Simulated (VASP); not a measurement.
# Sr (Fd-3m) in VASP: a series of runs

The runs below take Sr through single point, with PBE, HSE06.

Everything below comes from runs of VASP 6.6.1. Logs are shortened: lines on timing, memory, paths and dates and some standing lists are left out, and cuts for length are marked.

## Step 1: The cell of the first run

It takes space group Fd-3m (No. 227, cubic). Conventional cell: a = 9.595 Å, b = 9.595 Å, c = 9.595 Å, α = 90.00°, β = 90.00°, γ = 90.00°. Within 5.5 Å of Sr (site symmetry -43m) lie 4 Sr at 4.15 Å.

This isn't the form of Sr at room conditions, which is fcc.

## Step 2: Single point, PBE

Input file INCAR:

```
SYSTEM = Sr
  PREC = Accurate
  ENCUT = 500
  EDIFF = 1E-6
  ISMEAR = -1
  SIGMA = 0.1
  LREAL = .FALSE.
  LASPH = .TRUE.
  NELM = 120
  ALGO = Normal
  ISIF = 2
  LWAVE = .FALSE.
  LCHARG = .FALSE.
  GGA = PE
  NBANDS = 17
  GGA_COMPAT = .FALSE.
```

Input file KPOINTS:

```
regular mesh
0
G
  3 3 3
  0 0 0
```

Input file POSCAR:

```
Sr
1.0
    0.0000000000      4.7976322701      4.7976322701
    4.7976322701      0.0000000000      4.7976322701
    4.7976322701      4.7976322701      0.0000000000
Sr
2
Direct
    0.1250000000      0.1250000000      0.1250000000
    0.8750000000      0.8750000000      0.8750000000
```

Potentials or basis: VASP PAW PBE potentials, release 64 (Sr_sv).

Started as:

```bash
$ cat potpaw_PBE.64/Sr_sv/POTCAR > POTCAR
$ mpirun -np 1 vasp_std > vasp.out
```

OUTCAR:

```text
SYSTEM = Sr
   PREC = Accurate
   ENCUT = 500
   EDIFF = 1E-6
   ISMEAR = -1
   LREAL = .FALSE.
   LASPH = .TRUE.
   NELM = 120
   ISIF = 2
   GGA = PE

 ion  position               nearest neighbor table
   1  0.125  0.125  0.125-   2 4.15   2 4.15   2 4.15   2 4.15
   2  0.875  0.875  0.875-   1 4.15   1 4.15   1 4.15   1 4.15

  LATTYP: Found a face centered cubic cell.
 ALAT       =     9.5952645402

  Lattice vectors:

 A1 = (   0.0000000000,   4.7976322701,   4.7976322701)
 A2 = (   4.7976322701,   0.0000000000,   4.7976322701)
 A3 = (   4.7976322701,   4.7976322701,   0.0000000000)

Analysis of symmetry for initial positions (statically):
=====================================================================
 Subroutine PRICEL returns:
 Original cell was already a primitive cell.

 Routine SETGRP: Setting up the symmetry group for a
 face centered cubic supercell.

 Subroutine GETGRP returns: Found 48 space group operations
 (whereof 12 operations were pure point group operations)
 out of a pool of 48 trial point group operations.

The static configuration has the point symmetry D_3d.
 The point group associated with its full space group is O_h .

Analysis of symmetry for dynamics (positions and initial velocities):
=====================================================================
 Subroutine PRICEL returns:
 Original cell was already a primitive cell.

 Routine SETGRP: Setting up the symmetry group for a
 face centered cubic supercell.

 Subroutine GETGRP returns: Found 48 space group operations
 (whereof 12 operations were pure point group operations)
 out of a pool of 48 trial point group operations.

The dynamic configuration has the point symmetry D_3d.
 The point group associated with its full space group is O_h .

 Subroutine INISYM returns: Found 48 space group operations
 (whereof 12 operations are pure point group operations),
 and found     1 'primitive' translations

----------------------------------------------------------------------------------------

                                     Primitive cell

  volume of cell :     220.8568

  direct lattice vectors                    reciprocal lattice vectors
     0.000000000  4.797632270  4.797632270    -0.104218075  0.104218075  0.104218075
     4.797632270  0.000000000  4.797632270     0.104218075 -0.104218075  0.104218075
     4.797632270  4.797632270  0.000000000     0.104218075  0.104218075 -0.104218075

  length of vectors
     6.784876624  6.784876624  6.784876624     0.180511001  0.180511001  0.180511001

  position of ions in fractional coordinates (direct lattice)
     0.125000000  0.125000000  0.125000000
     0.875000000  0.875000000  0.875000000

  ion indices of the primitive-cell ions
   primitive index   ion index
                 1           1
                 2           2

----------------------------------------------------------------------------------------

 KPOINTS: regular mesh

Automatic generation of k-mesh.
 Grid dimensions read from file:
 generate k-points for:    3    3    3

 Generating k-lattice:

  Cartesian coordinates                     Fractional coordinates (reciprocal lattice)
    -0.034739358  0.034739358  0.034739358     0.333333333  0.000000000  0.000000000
     0.034739358 -0.034739358  0.034739358     0.000000000  0.333333333  0.000000000
     0.034739358  0.034739358 -0.034739358     0.000000000  0.000000000  0.333333333

  Length of vectors
     0.060170334  0.060170334  0.060170334

  Shift w.r.t. Gamma in fractional coordinates (k-lattice)
     0.000000000  0.000000000  0.000000000

 Subroutine IBZKPT returns following result:
 ===========================================

 Found      4 irreducible k-points:

 Following reciprocal coordinates:
            Coordinates               Weight
  0.000000  0.000000  0.000000      1.000000
  0.333333  0.000000  0.000000      8.000000
  0.333333  0.333333  0.000000      6.000000
 -0.333333  0.333333  0.000000     12.000000
   k-points           NKPTS =      4   k-points in BZ     NKDIM =      4   number of bands    NBANDS=     17
   number of dos      NEDOS =    301   number of ions     NIONS =      2
   total plane-waves  NPLWV = 125000
   dimension x,y,z NGX =    50 NGY =   50 NGZ =   50
   dimension x,y,z NGXF=   100 NGYF=  100 NGZF=  100
   ions per type =               2
   NGX,Y,Z   is equivalent  to a cutoff of  12.25, 12.25, 12.25 a.u.
   NGXF,Y,Z  is equivalent  to a cutoff of  24.50, 24.50, 24.50 a.u.
 SYSTEM =  Sr
   PREC   = accura    normal or accurate (medium, high low for compatibility)
   ISTART =      0    job   : 0-new  1-cont  2-samecut
   ICHARG =      2    charge: 1-file 2-atom 10-const
   ISPIN  =      1    spin polarized calculation?
   LNONCOLLINEAR =      F non collinear calculations
   LSORBIT =      F    spin-orbit coupling
   LASPH  =      T    aspherical Exc in radial PAW
   ENCUT  =  500.0 eV  36.75 Ry    6.06 a.u.  12.37 12.37 12.37*2*pi/ulx,y,z
   NELM   =    120;   NELMIN=  2; NELMDL= -5     # of ELM steps
   EDIFF  = 0.1E-05   stopping-criterion for ELM
   LREAL  =      F    real-space projection
   EDIFFG = 0.1E-04   stopping-criterion for IOM
   NSW    =      0    number of steps for IOM
   IBRION =     -1    ionic relax: 0-MD 1-quasi-New 2-CG
   NFREE  =      0    steps in history (QN), initial steepest desc. (CG)
   ISIF   =      2    stress and relaxation
   ISYM   =      2    0-nonsym 1-usesym 2-fastsym
   POTIM  = 0.5000    time-step for ionic-motion
   TEBEG  =    0.0;   TEEND  =   0.0 temperature during run
   PSTRESS=    0.0 pullay stress
   NELECT =      20.0000    total number of electrons
   NUPDOWN=      -1.0000    fix difference up-down
   EMIN   =  10.00;   EMAX   =-10.00  energy-range for DOS
   EFERMI =   0.00;   METHOD = LEGACY
   ISMEAR =    -1;   SIGMA  =   0.10  broadening in eV -4-tet -1-fermi 0-gaus
   EFERMI_NEDOS =   21; number of points for ismear=-14 and -15
   IALGO  =     38    algorithm
   IMIX   =      4    mixing-type and parameters
     AMIX     =   0.40;   BMIX     =  1.00
     AMIX_MAG =   1.60;   BMIX_MAG =  1.00
  volume/ion in A,a.u.               =     110.43       745.21
  Fermi-wavevector in a.u.,A,eV,Ry     =   0.735159  1.389249  7.353385  0.540459
  Thomas-Fermi vector in A             =   1.828288
   LORBIT       =      0    0 simple, 1 ext, 2 COOP (PROOUT), +10 PAW based schemes
   GGA     = PE    functional components
   LHFCALC =     F    Hartree Fock is set to
   AEXX    =    0.0000 exact exchange contribution
   IVDW    =     0    specifies the selected vdW correction
   LEPSILON=     F    determine dielectric tensor
   LRPA    =     F    only Hartree local field effects (RPA)
 non-spin polarized calculation
  energy-cutoff  :      500.00
  volume of cell :      220.86
 maximum number of plane-waves:      5601
 NGX is ok and might be reduce to    50

 number of electron      20.0000000 magnetization

 Free energy of the ion-electron system (eV)
  ---------------------------------------------------
  ext. energy  EPLUGINS =         0.00000000
  ---------------------------------------------------
  free energy    TOTEN  =        -1.40677890 eV

  energy without entropy =       -1.27943868  energy(sigma->0) =       -1.34310879

 E-fermi :  -0.4147     XC(G=0):  -5.3124

 val. band max:       -0.4648571747   @ k =   0.3333   0.3333   0.0000
 cond. band min:      -0.3719780473   @ k =  -0.3333   0.3333   0.0000
 fundamental gap:      0.0928791275
 Fermi energy:        -0.4147020379

 k-point     1 :       0.0000    0.0000    0.0000
  band No.  band energies     occupation
      1     -37.9597      2.00000
      2     -37.9469      2.00000
      3     -19.9354      2.00000
      4     -19.9354      2.00000
      5     -19.9354      2.00000
      6     -19.8670      2.00000
      7     -19.8670      2.00000
      8     -19.8670      2.00000
      9      -2.9649      2.00000
     10       0.3422      0.00103
     11       0.3422      0.00103
     12       0.3422      0.00103
     13       0.5715      0.00010
     14       0.5715      0.00010
     15       1.0764      0.00000
     16       1.0764      0.00000
     17       1.0764      0.00000

 k-point     2 :       0.3333    0.0000    0.0000
  band No.  band energies     occupation
      1     -37.9576      2.00000
      2     -37.9491      2.00000
      3     -19.9401      2.00000
      4     -19.9401      2.00000
      5     -19.9322      2.00000
      6     -19.8709      2.00000
      7     -19.8624      2.00000
      8     -19.8624      2.00000
      9      -2.4334      2.00000
     10      -0.5539      1.60177
     11       0.3693      0.00079
     12       0.3693      0.00079
     13       0.4468      0.00036
     14       0.5837      0.00009
     15       0.5837      0.00009
     16       1.2540      0.00000
     17       1.2540      0.00000

 k-point     3 :       0.3333    0.3333    0.0000
  band No.  band energies     occupation
      1     -37.9565      2.00000
      2     -37.9501      2.00000
      3     -19.9449      2.00000
      4     -19.9449      2.00000
      5     -19.9187      2.00000
      6     -19.8845      2.00000
      7     -19.8576      2.00000
      8     -19.8576      2.00000
      9      -2.2172      2.00000
     10      -0.4649      1.24565
     11       0.0310      0.02294
     12       0.1578      0.00651
     13       0.4290      0.00043
     14       0.4290      0.00043
     15       1.0573      0.00000
     16       1.0924      0.00000
     17       1.0924      0.00000

 k-point     4 :      -0.3333    0.3333    0.0000
  band No.  band energies     occupation
      1     -37.9549      2.00000
      2     -37.9517      2.00000
      3     -19.9486      2.00000
      4     -19.9446      2.00000
      5     -19.9140      2.00000
      6     -19.8892      2.00000
      7     -19.8579      2.00000
      8     -19.8542      2.00000
      9      -1.7196      2.00000
     10      -1.0088      1.99475
     11      -0.3720      0.78957
     12       0.1392      0.00783
     13       0.5254      0.00017
     14       0.5824      0.00009
     15       0.6059      0.00007
     16       1.3695      0.00000
     17       1.6407      0.00000

------------------------ aborting loop because EDIFF is reached ----------------------------------------

  FORCE on cell =-STRESS in cart. coord.  units (eV):
  Direction    XX          YY          ZZ          XY          YZ          ZX
  --------------------------------------------------------------------------------------
  -------------------------------------------------------------------------------------
  Total        0.0842756      0.0842756      0.0842756     -0.0000000      0.0000000     -0.0000000
  in kB        0.6113663      0.6113663      0.6113663     -0.0000000      0.0000000     -0.0000000
  external PRESSURE =       0.6113663 kB  Pullay stress =       0.0000000 kB

 VOLUME and BASIS-vectors are now :
 -----------------------------------------------------------------------------
  energy-cutoff  :      500.00
  volume of cell :      220.86
      direct lattice vectors                 reciprocal lattice vectors
     0.000000000  4.797632270  4.797632270    -0.104218075  0.104218075  0.104218075
     4.797632270  0.000000000  4.797632270     0.104218075 -0.104218075  0.104218075
     4.797632270  4.797632270  0.000000000     0.104218075  0.104218075 -0.104218075

 POSITION                                       TOTAL-FORCE (eV/Angst)
 -----------------------------------------------------------------------------------
      1.19941      1.19941      1.19941         0.000000      0.000000      0.000000
      8.39586      8.39586      8.39586        -0.000000     -0.000000     -0.000000
 -----------------------------------------------------------------------------------
    total drift:                                0.000000      0.000000     -0.000000

  FREE ENERGIE OF THE ION-ELECTRON SYSTEM (eV)
  ---------------------------------------------------
  free  energy   TOTEN  =        -1.4067788990 eV

  energy  without entropy=       -1.2794386804  energy(sigma->0) =       -1.34310879
```

It took 16 s on 1 thread of Intel Xeon 8481C, shared host; peak memory 0.32 GiB.

What came out:

- Free energy: -1.4068 eV
- Pressure: 0.1 GPa
- Band gap on the k mesh: zero (bands 10 and 11 overlap by 0.71 eV)

Caveat: the k points lie up to 0.38 Å⁻¹ apart, too coarse for converged energies and pressures of a metal.

## Step 3: Single point, HSE06

POSCAR is that of step 2.

Input file INCAR.step1:

```
SYSTEM = Sr
ALGO = Normal
EDIFF = 1E-5
ENCUT = 400
GGA = PE
GGA_COMPAT = .FALSE.
ISIF = 2
ISMEAR = -1
LASPH = .TRUE.
LREAL = .FALSE.
LWAVE = .TRUE.
NBANDS = 17
NELM = 120
PREC = Accurate
SIGMA = 0.1
```

Input file INCAR.step2:

```
SYSTEM = Sr
ALGO = Normal
EDIFF = 1E-6
ENCUT = 400
GGA = PE
GGA_COMPAT = .FALSE.
HFSCREEN = 0.2079
ISIF = 2
ISMEAR = -1
ISTART = 1
LASPH = .TRUE.
LCHARG = .TRUE.
LELF = .TRUE.
LHFCALC = .TRUE.
LREAL = .FALSE.
LVHAR = .TRUE.
LWAVE = .FALSE.
NBANDS = 17
NELM = 120
PREC = Accurate
PRECFOCK = Normal
SIGMA = 0.1
```

Input file KPOINTS:

```
k-points
0
G
  3 3 3
  0 0 0
```

Potentials or basis: VASP PAW PBE potentials, release 64 (Sr_sv).

Started as:

```bash
$ cat potpaw_PBE.64/Sr_sv/POTCAR > POTCAR
$ cp INCAR.step1 INCAR
$ mpirun -np 1 vasp_std > vasp.out
$ cp INCAR.step2 INCAR
$ mpirun -np 1 vasp_std > vasp.out
```

Run time: 11 min. Hardware: 1 thread of Intel Xeon (Emerald Rapids), shared host; peak memory 0.42 GiB.

Results (log left out):

| Quantity | Value |
| --- | --- |
| Free energy | -1.3496 eV |
| Pressure | 0.2 GPa |
| Band gap on the k mesh | zero (bands 10 and 11 overlap by 1.01 eV) |

Levels at points of the mesh, in eV from the Fermi level:
```tsv
k point	band 6	band 7	band 8	band 9	band 10	band 11	band 12	band 13	band 14	band 15
(0.00, 0.00, 0.00)	-21.18	-21.18	-21.18	-3.02	1.06	1.06	1.06	1.41	1.41	1.82
```

Caveat: the k points lie up to 0.38 Å⁻¹ apart, too coarse for converged energies and pressures of a metal; the PAW data sets were made with another functional, which shifts forces and pressure a little.

The gap in the log of VASP goes by the Fermi energy; the results here count the filled bands.